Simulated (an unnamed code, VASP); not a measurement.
**One calculation of BaCu3, two programs**

File INCAR:

```
SYSTEM = BaCu3
PREC = Accurate
ENCUT = 820
EDIFF = 1E-6
ISMEAR = 0
SIGMA = 0.05
LREAL = .FALSE.
LASPH = .TRUE.
NELM = 120
ALGO = Normal
ISIF = 2
LWAVE = .FALSE.
LCHARG = .FALSE.
GGA = PS
NBANDS = 42
GGA_COMPAT = .FALSE.
```

File KPOINTS:

```
Automatic mesh
0
G
  8 8 8
  0 0 0
```

File POSCAR:

```
BaCu3
1.0
    4.3089985341      0.0000000000      0.0000000000
    0.0000000000      4.3951785048      0.0000000000
    0.0000000000      0.0000000000      4.3089985341
Ba Cu
1 3
Direct
    0.0000000000      0.0000000000      0.0000000000
    0.0000000000      0.5000000000      0.5000000000
    0.5000000000      0.5000000000      0.0000000000
    0.5000000000      0.0000000000      0.5000000000
```

Input for the unnamed code:

```yaml
crystal:
  lattice:
    - [4.3089985341, 0.0, 0.0]
    - [0.0, 4.3951785048, 0.0]
    - [0.0, 0.0, 4.3089985341]
  atoms:
    - { symbol: Ba, position: [0.0, 0.0, 0.0] }
    - { symbol: Cu, position: [0.0, 0.5, 0.5] }
    - { symbol: Cu, position: [0.5, 0.5, 0.0] }
    - { symbol: Cu, position: [0.5, 0.0, 0.5] }
basis:
  ecutwfc: 420
  ecutrho_ratio: 4
kpoints:
  mp_grid: { grid: [8, 8, 8] }
hamiltonian:
  xc: pbesol
scf:
  occupations: { method: gaussian, width: 0.05 }
output:
  forces: true
  stress: true
  eigenvalues: true
```

Change from the starting cell: strain e2 = +0.02, atoms carried along.

Alike in both runs: task single point; functional PBEsol; k mesh 8 × 8 × 8; occupations gaussian, width 0.05 eV; no spin polarisation.

|  | VASP | unnamed code |
| --- | --- | --- |
| version | VASP 6.6.1 | unnamed code |
| potentials or method | VASP PAW PBE potentials, release 64 (Ba_sv, Cu_sv_GW) | scalar-relativistic, plane waves, PAW |
| plane-wave cutoff (eV) | 820 | 420 |
| valence electrons in the cell | 67 | 67 |

The unnamed code gave:

```
gap on the k mesh at the Fermi level (eV)                     : none
pressure (GPa)                                                : -0.8
traceless stress, the component that is largest in VASP (GPa) : -0.06
```

Problem. What did VASP give for the same quantities?

Solution. gap on the k mesh at the Fermi level (eV): none; pressure (GPa): -0.3; traceless stress, the component that is largest in VASP (GPa): -0.09.

VASP's potentials were made for PBE, not for PBEsol. A gap of «none» marks a metal or a gap that the smearing closes. With one functional, cell and mesh, what is left measures potentials, basis and numerics.

Spin-orbit coupling is off throughout.
